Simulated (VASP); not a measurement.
Input of a VASP 6.6.1 run:

The input INCAR:

```
PREC = Accurate
ENCUT = 400
EDIFF = 1E-6
ISMEAR = -1
SIGMA = 0.01
LREAL = False
LASPH = True
NELM = 200
ALGO = Normal
ISIF = 2
LWAVE = False
LCHARG = False
ISPIN = 2
MAGMOM = 4
LORBIT = 11
LMAXMIX = 4
GGA = CA
NBANDS = 17
ISYM = 0
GGA_COMPAT = False
```

File KPOINTS:

```
Automatic mesh
0
Gamma
  1 1 1
```

Contents of POSCAR:

```
Mo
1.0
   14.0000000000      0.0000000000      0.0000000000
    0.0000000000     14.4000000000      0.0000000000
    0.0000000000      0.0000000000     14.8000000000
Mo
1
Direct
    0.5000000000      0.5000000000      0.5000000000
```

Potentials or basis: VASP PAW LDA potentials, release 64 (Mo_sv).

The run is started by

```sh
$ cat potpaw_LDA.64/Mo_sv/POTCAR > POTCAR
$ mpirun -np 1 vasp_gam > vasp.out
```

Task: What does it give for the band gap on the k mesh?

Result: 2.08 eV.

Task: What does it give for the net moment?

Result: 6.00 μB per cell.

Task: Estimate the site moments.

Result: Mo +4.28 μB.

Task: What does it give for the pressure?

Result: 0.0 GPa.

Run time: the LDA single point behind this took 1.9 min (wall time) on one MPI rank of Intel Xeon (Emerald Rapids). The host was shared with other jobs.
